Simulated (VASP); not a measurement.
# SiC (Imm2) in VASP: notebook

SiC is run at these levels: LDA; tasks: relaxation of the atoms.

All numbers are computed with VASP 6.6.1; they aren't measurements. Logs are shortened: lines on timing, memory, paths and dates and some standing lists are left out, and cuts for length are marked.

**1. The cell of the first run**

The structure is orthorhombic, space group Imm2 (No. 44). The conventional cell has a = 3.064 Å, b = 3.092 Å, c = 4.319 Å, α = 90.00°, β = 90.00°, γ = 90.00°. Si (site symmetry mm2) has 4 C at 1.88 Å within 2.5 Å. C (site symmetry mm2) has 4 Si at 1.88 Å within 2.5 Å.

**2. Relaxation of the atoms, LDA (strained cell)**

File INCAR:

```
ALGO = Normal ; EDIFF = 1E-7
EDIFFG = -0.002 ; ENCUT = 520
GGA = CA ; GGA_COMPAT = False
IBRION = 2 ; ISIF = 2
ISMEAR = 0 ; LASPH = True
LCHARG = False ; LREAL = False
LWAVE = False ; NELM = 120
NELMIN = 4 ; NSW = 60
PREC = Accurate ; SIGMA = 0.02
```

File KPOINTS:

```
k-points
0
Gamma
  10 10 10
```

File POSCAR:

```
SiC
1.0
    0.0097434222      2.1764353748      2.1593453424
    2.1764353748      0.0097434222      2.1593453424
    2.1861787969      2.1861787969      0.0000000000
Si C
1 1
Direct
    0.0004901212      0.0004901212     -0.0004901212
    0.2495098788      0.2495098788      0.2504901212
```

Potentials or basis: VASP PAW LDA potentials, release 64 (Si, C).

Command:

```
cat potpaw_LDA.64/Si/POTCAR potpaw_LDA.64/C/POTCAR > POTCAR
mpirun -np 1 vasp_std > vasp.out
```

OUTCAR:

```text
EDIFF = 1E-7
   EDIFFG = -0.002
   ENCUT = 520
   GGA = CA
   IBRION = 2
   ISIF = 2
   ISMEAR = 0
   LASPH = True
   LREAL = False
   NELM = 120
   NELMIN = 4
   NSW = 60
   PREC = Accurate

 ion  position               nearest neighbor table
   1  0.000  0.000  1.000-   2 1.88   2 1.88   2 1.88   2 1.88
   2  0.250  0.250  0.250-   1 1.88   1 1.88   1 1.88   1 1.88

  LATTYP: Found a body centered orthorhombic cell.
 ALAT       =     3.0641651449
 B/A-ratio  =     1.0089938232
 C/A-ratio  =     1.4094183834

  Lattice vectors:

 A1 = (   2.1764353747,   0.0097434221,  -2.1593453424)
 A2 = (  -2.1764353748,  -0.0097434222,  -2.1593453424)
 A3 = (   0.0097434222,   2.1764353748,   2.1593453424)

Analysis of symmetry for initial positions (statically):
=====================================================================
 Subroutine PRICEL returns:
 Original cell was already a primitive cell.

 Routine SETGRP: Setting up the symmetry group for a
 body centered orthorhombic supercell.

 Subroutine GETGRP returns: Found  4 space group operations
 (whereof  4 operations were pure point group operations)
 out of a pool of  8 trial point group operations.

The static configuration has the point symmetry C_2v.

Analysis of symmetry for dynamics (positions and initial velocities):
=====================================================================
 Subroutine PRICEL returns:
 Original cell was already a primitive cell.

 Routine SETGRP: Setting up the symmetry group for a
 body centered orthorhombic supercell.

 Subroutine GETGRP returns: Found  4 space group operations
 (whereof  4 operations were pure point group operations)
 out of a pool of  8 trial point group operations.

The dynamic configuration has the point symmetry C_2v.

 Subroutine INISYM returns: Found  4 space group operations
 (whereof  4 operations are pure point group operations),
 and found     1 'primitive' translations

----------------------------------------------------------------------------------------

                                     Primitive cell

  volume of cell :      20.4567

  direct lattice vectors                    reciprocal lattice vectors
     0.009743422  2.176435375  2.159345342    -0.230766538  0.230766538  0.231551661
     2.176435375  0.009743422  2.159345342     0.230766538 -0.230766538  0.231551661
     2.186178797  2.186178797  0.000000000     0.228709564  0.228709564 -0.231551661

  length of vectors
     3.065899245  3.065899245  3.091723704     0.400153172  0.400153172  0.397784239

  position of ions in fractional coordinates (direct lattice)
     0.000490121  0.000490121  0.999509879
     0.249509879  0.249509879  0.250490121

  ion indices of the primitive-cell ions
   primitive index   ion index
                 1           1
                 2           2

----------------------------------------------------------------------------------------

 KPOINTS: k-points

Automatic generation of k-mesh.
 Grid dimensions read from file:
 generate k-points for:   10   10   10

 Generating k-lattice:

  Cartesian coordinates                     Fractional coordinates (reciprocal lattice)
    -0.023076654  0.023076654  0.023155166     0.100000000  0.000000000  0.000000000
     0.023076654 -0.023076654  0.023155166     0.000000000  0.100000000  0.000000000
     0.022870956  0.022870956 -0.023155166     0.000000000  0.000000000  0.100000000

  Length of vectors
     0.040015317  0.040015317  0.039778424

  Shift w.r.t. Gamma in fractional coordinates (k-lattice)
     0.000000000  0.000000000  0.000000000

 Subroutine IBZKPT returns following result:
 ===========================================

 Found    171 irreducible k-points:

 Following reciprocal coordinates:
            Coordinates               Weight
  0.000000  0.000000  0.000000      1.000000
  0.100000  0.000000  0.000000      4.000000
  0.200000  0.000000  0.000000      4.000000
  0.300000  0.000000  0.000000      4.000000
  0.400000  0.000000  0.000000      4.000000
  0.500000  0.000000  0.000000      2.000000
[... 16 lines left out ...]
  0.300000  0.300000  0.000000      2.000000
  0.400000  0.300000  0.000000      4.000000
 [... further k-points ...]
   k-points           NKPTS =    171   k-points in BZ     NKDIM =    171   number of bands    NBANDS=      8
   number of dos      NEDOS =    301   number of ions     NIONS =      2
   total plane-waves  NPLWV =  13824
   dimension x,y,z NGX =    24 NGY =   24 NGZ =   24
   dimension x,y,z NGXF=    48 NGYF=   48 NGZF=   48
   ions per type =               1   1
   NGX,Y,Z   is equivalent  to a cutoff of  13.01, 13.01, 12.91 a.u.
   NGXF,Y,Z  is equivalent  to a cutoff of  26.03, 26.03, 25.81 a.u.
 SYSTEM =  unknown system
   PREC   = accura    normal or accurate (medium, high low for compatibility)
   ISTART =      0    job   : 0-new  1-cont  2-samecut
   ICHARG =      2    charge: 1-file 2-atom 10-const
   ISPIN  =      1    spin polarized calculation?
   LNONCOLLINEAR =      F non collinear calculations
   LSORBIT =      F    spin-orbit coupling
   LASPH  =      T    aspherical Exc in radial PAW
   ENCUT  =  520.0 eV  38.22 Ry    6.18 a.u.   5.70  5.70  5.75*2*pi/ulx,y,z
   NELM   =    120;   NELMIN=  4; NELMDL= -5     # of ELM steps
   EDIFF  = 0.1E-06   stopping-criterion for ELM
   LREAL  =      F    real-space projection
   EDIFFG = -.2E-02   stopping-criterion for IOM
   NSW    =     60    number of steps for IOM
   IBRION =      2    ionic relax: 0-MD 1-quasi-New 2-CG
   NFREE  =      1    steps in history (QN), initial steepest desc. (CG)
   ISIF   =      2    stress and relaxation
   ISYM   =      2    0-nonsym 1-usesym 2-fastsym
   POTIM  = 0.5000    time-step for ionic-motion
   TEBEG  =    0.0;   TEEND  =   0.0 temperature during run
   PSTRESS=    0.0 pullay stress
   NELECT =       8.0000    total number of electrons
   NUPDOWN=      -1.0000    fix difference up-down
   EMIN   =  10.00;   EMAX   =-10.00  energy-range for DOS
   EFERMI =   0.00;   METHOD = LEGACY
   ISMEAR =     0;   SIGMA  =   0.02  broadening in eV -4-tet -1-fermi 0-gaus
   EFERMI_NEDOS =   21; number of points for ismear=-14 and -15
   IALGO  =     38    algorithm
   IMIX   =      4    mixing-type and parameters
     AMIX     =   0.40;   BMIX     =  1.00
     AMIX_MAG =   1.60;   BMIX_MAG =  1.00
  volume/ion in A,a.u.               =      10.23        69.02
  Fermi-wavevector in a.u.,A,eV,Ry     =   1.197181  2.262344 19.500449  1.433243
  Thomas-Fermi vector in A             =   2.333102
   LORBIT       =      0    0 simple, 1 ext, 2 COOP (PROOUT), +10 PAW based schemes
   GGA     = CA    functional components
   LHFCALC =     F    Hartree Fock is set to
   AEXX    =    0.0000 exact exchange contribution
   IVDW    =     0    specifies the selected vdW correction
   LEPSILON=     F    determine dielectric tensor
   LRPA    =     F    only Hartree local field effects (RPA)
 conjugate gradient relaxation of ions
 non-spin polarized calculation
 Gauss-broadening in eV      SIGMA  =   0.02
  energy-cutoff  :      520.00
  volume of cell :       20.46
 maximum number of plane-waves:       564
   NGX = 11   NGY = 11   NGZ = 11

--------------------------------------- Ionic step        1  -------------------------------------------

 number of electron       8.0000001 magnetization

 Free energy of the ion-electron system (eV)
  ---------------------------------------------------
  ext. energy  EPLUGINS =         0.00000000
  ---------------------------------------------------
  free energy    TOTEN  =       -16.64000267 eV

  energy without entropy =      -16.64000267  energy(sigma->0) =      -16.64000267

------------------------ aborting loop because EDIFF is reached ----------------------------------------

  FORCE on cell =-STRESS in cart. coord.  units (eV):
  Direction    XX          YY          ZZ          XY          YZ          ZX
  --------------------------------------------------------------------------------------
  -------------------------------------------------------------------------------------
  Total       -0.2817193     -0.2817193     -0.0265852     -0.2798951     -0.0000000     -0.0000000
  in kB      -22.0644093    -22.0644093     -2.0821637    -21.9215301     -0.0000000     -0.0000000
  external PRESSURE =     -15.4036608 kB  Pullay stress =       0.0000000 kB
[... 57 lines left out ...]
  energy  without entropy=      -16.6400030630  energy(sigma->0) =      -16.64000306

--------------------------------------- Ionic step        3  -------------------------------------------

 number of electron       8.0000001 magnetization

 Free energy of the ion-electron system (eV)
  ---------------------------------------------------
  ext. energy  EPLUGINS =         0.00000000
  ---------------------------------------------------
  free energy    TOTEN  =       -16.64000406 eV

  energy without entropy =      -16.64000406  energy(sigma->0) =      -16.64000406

 E-fermi :   8.3067     XC(G=0): -11.6053

 val. band max:        8.2273489840   @ k =   0.0000   0.0000   0.0000
 cond. band min:       9.4348902418   @ k =   0.5000   0.5000   0.0000
 fundamental gap:      1.2075412579
 Fermi energy:         8.3066784514

 k-point     1 :       0.0000    0.0000    0.0000
  band No.  band energies     occupation
      1      -7.2129      2.00000
      2       8.1319      2.00000
      3       8.2192      2.00000
      4       8.2273      2.00000
      5      14.5954      0.00000
      6      15.3763      0.00000
      7      15.4740      0.00000
      8      15.5658      0.00000
[... 243 lines left out ...]
 k-point    24 :       0.4000    0.3000    0.0000
  band No.  band energies     occupation
      1      -3.9901      2.00000
      2       2.7005      2.00000
      3       5.0328      2.00000
      4       5.4168      2.00000
      5      10.9434      0.00000
      6      13.7036      0.00000
      7      19.8186      0.00000
      8      20.0370      0.00000

 [... further k-points ...]

------------------------ aborting loop because EDIFF is reached ----------------------------------------

  FORCE on cell =-STRESS in cart. coord.  units (eV):
  Direction    XX          YY          ZZ          XY          YZ          ZX
  --------------------------------------------------------------------------------------
  -------------------------------------------------------------------------------------
  Total       -0.2817164     -0.2817164     -0.0265298     -0.2829706     -0.0000000     -0.0000000
  in kB      -22.0641772    -22.0641772     -2.0778293    -22.1624077     -0.0000000     -0.0000000
  external PRESSURE =     -15.4020612 kB  Pullay stress =       0.0000000 kB
[... 17 lines left out ...]
  FREE ENERGIE OF THE ION-ELECTRON SYSTEM (eV)
  ---------------------------------------------------
  free  energy   TOTEN  =       -16.6400040641 eV

  energy  without entropy=      -16.6400040641  energy(sigma->0) =      -16.64000406

 reached required accuracy - stopping structural energy minimisation
```

Wall time 30 s (1 thread of Oxide Virtual Turin-like, shared host); peak memory 0.11 GiB.

What came out:

- Free energy: -16.6400 eV
- Energy gained by relaxing: 0.0 meV/atom
- Ionic steps: 3
- Pressure after relaxing: -1.5 GPa
- Band gap on the k mesh: 1.21 eV (least direct gap 4.43 eV)

Final structure:
```xyz
2
Lattice="0.0097 2.1764 2.1593 2.1764 0.0097 2.1593 2.1862 2.1862 0.0000" Properties=species:S:1:pos:R:3 pbc="T T T"
Si    2.1862    2.1862    0.0019
C     1.0931    1.0931    1.0777
```

Levels at points of the mesh, in eV from the valence-band top:
| k point | band 1 | band 2 | band 3 | band 4 | band 5 | band 6 | band 7 | band 8 |
| --- | --- | --- | --- | --- | --- | --- | --- | --- |
| (0.00, 0.00, 0.00) | -15.44 | -0.10 | -0.01 | 0.00 | 6.37 | 7.15 | 7.25 | 7.34 |
| (0.50, 0.00, 0.00) | -11.75 | -8.64 | -1.18 | -1.06 | 5.38 | 7.01 | 7.20 | 9.93 |
| (0.50, 0.50, 0.00) | -10.24 | -7.82 | -3.39 | -3.23 | 1.21 | 4.11 | 13.89 | 13.92 |
| (0.00, 0.00, 0.50) | -11.81 | -8.67 | -1.09 | -1.03 | 5.52 | 7.16 | 7.21 | 9.97 |
| (0.50, 0.00, 0.50) | -10.30 | -7.92 | -3.23 | -3.21 | 1.28 | 4.24 | 13.80 | 14.06 |

Caveat: the cell differs from its parent crystal (strained cell).

**3. Relaxation of the atoms, LDA (strained cell)**

File INCAR:

```
ALGO     = Normal         # electronic algorithm
EDIFF    = 1E-7           # SCF threshold, eV
EDIFFG   = -0.002         # ionic threshold
ENCUT    = 520            # plane-wave cutoff, eV
GGA      = CA             # functional
GGA_COMPAT= False        
IBRION   = 2              # ionic algorithm
ISIF     = 2              # what is computed and relaxed
ISMEAR   = 0              # smearing method
LASPH    = True           # aspherical terms in the spheres
LCHARG   = False          # write CHGCAR
LREAL    = False          # projectors in reciprocal space
LWAVE    = False          # write WAVECAR
NELM     = 120            # most SCF steps
NELMIN   = 4            
NSW      = 60             # ionic steps
PREC     = Accurate       # precision mode
SIGMA    = 0.02           # smearing width, eV
```

KPOINTS is that of step 2.

File POSCAR:

```
SiC
1.0
    0.0030380599      2.1831407370      2.1581094923
    2.1831407370      0.0030380599      2.1581094923
    2.1861787969      2.1861787969      0.0000000000
Si C
1 1
Direct
    0.0006267683      0.0006267683     -0.0006267683
    0.2493732317      0.2493732317      0.2506267683
```

Potentials or basis: VASP PAW LDA potentials, release 64 (Si, C).

Command:

```
cat potpaw_LDA.64/Si/POTCAR potpaw_LDA.64/C/POTCAR > POTCAR
mpirun -np 1 vasp_std > vasp.out
```

It took 46 s on 1 thread of Oxide Virtual Turin-like, shared host; peak memory 0.11 GiB.

It converged, with:

```yaml
Free_energy: -16.6389 eV
Energy_gained_by_relaxing: 0.1 meV/atom
Ionic_steps: 3
Pressure_after_relaxing: -2.8 GPa
Band_gap_on_the_k_mesh: 1.18 eV (least direct gap 4.49 eV)
```

Stress tensor (GPa, compression positive):
```
-3.76 -0.68  0.00
-0.68 -3.76  0.00
 0.00  0.00 -0.83
```

The path:
```
step  energy change (eV)  largest force (eV/Å)  pressure (GPa)
   1              0.0000                0.0805           -2.78
   2             -0.0001                0.0670           -2.78
   3             -0.0002                0.0000           -2.78
```

Final structure:
```yaml
crystal:
  lattice:
    - [0.00304, 2.18314, 2.15811]
    - [2.18314, 0.00304, 2.15811]
    - [2.18618, 2.18618, 0.00000]
  atoms:
    - { symbol: Si, position: [0.00014, 0.00014, 0.99986] }
    - { symbol: C, position: [0.24986, 0.24986, 0.25014] }
```

Levels at points of the mesh, in eV from the valence-band top:
```tsv
k point	band 2	band 3	band 4	band 5	band 6	band 7
(0.00, 0.00, 0.00)	-0.09	-0.06	0.00	6.31	7.16	7.16
(0.50, 0.00, 0.00)	-8.63	-1.19	-1.04	5.36	6.99	7.20
(0.50, 0.50, 0.00)	-7.79	-3.36	-3.31	1.18	4.02	13.81
(0.00, 0.00, 0.50)	-8.64	-1.16	-1.03	5.40	7.04	7.20
(0.50, 0.00, 0.50)	-7.93	-3.22	-3.20	1.28	4.22	13.68
```

Caveat: the cell differs from its parent crystal (strained cell).
